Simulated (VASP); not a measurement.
Write the native input for VASP 6.6.1 that does the following.

| Item | Value |
| --- | --- |
| Task | single point |
| Functional | PBE |
| Potentials or basis | VASP PAW PBE potentials, release 64 (Sr_sv, Er, As) |
| Cutoff | 690 eV |
| k mesh | 4 × 4 × 4 |
| Occupations | gaussian, width 0.1 eV |
| Spin | no spin polarisation |
| Dipole correction | no |
| Second try | not_converged |
| Further INCAR settings | ALGO = All; EDIFF = 1e-06; NBANDS = 32 |

The structure of SrErAs3 lies in POSCAR:

```
SrErAs3
1.0
    5.3888500670      0.0000000000      0.0000000000
    0.0000000000      5.3888500670      0.0000000000
    0.0000000000      0.0000000000      5.3888500670
Sr Er As
1 1 3
Direct
    0.5000000000      0.5000000000      0.5000000000
    0.0000000000      0.0000000000      0.0000000000
    0.0000000000      0.5000000000      0.5000000000
    0.5000000000      0.0000000000      0.5000000000
    0.5000000000      0.5000000000      0.0000000000
```

The cell was generated, and may not be a known phase.

The input as run:

INCAR

```
PREC = Accurate ; ENCUT = 690
EDIFF = 1E-6 ; ISMEAR = 0
SIGMA = 0.1 ; LREAL = F
LASPH = T ; NELM = 300
ALGO = All ; ISIF = 2
LWAVE = F ; LCHARG = F
GGA = PE ; NBANDS = 32
GGA_COMPAT = F ; LMAXMIX = 6
ISEARCH = 1 ; KPAR = 4
```

KPOINTS

```
Automatic mesh
0
Gamma
  4 4 4
```

Potentials or basis: VASP PAW PBE potentials, release 64 (Sr_sv, Er, As).

Run with:

```console
$ cat potpaw_PBE.64/Sr_sv/POTCAR potpaw_PBE.64/Er/POTCAR potpaw_PBE.64/As/POTCAR > POTCAR
$ mpirun -np 4 vasp_std > vasp.out
```

Results of the run:

| Item | Value |
| --- | --- |
| Pressure | 2.2 GPa |
| Band gap on the k mesh | zero (an odd number of electrons rules out a gap without spin polarisation) |

Caveat: spin-orbit coupling is left out, which moves the levels of the heavy elements; an odd number of electrons without spin polarisation forces a metal; a magnetic or distorted state may lie lower; semilocal functionals describe open f shells poorly, which spoils levels, moments and volumes.

Run time: 2.9 min on 4 MPI ranks on Intel(R) Xeon(R) Platinum 8559C (Emerald Rapids), on a shared host, peak memory 0.43 GiB a rank.
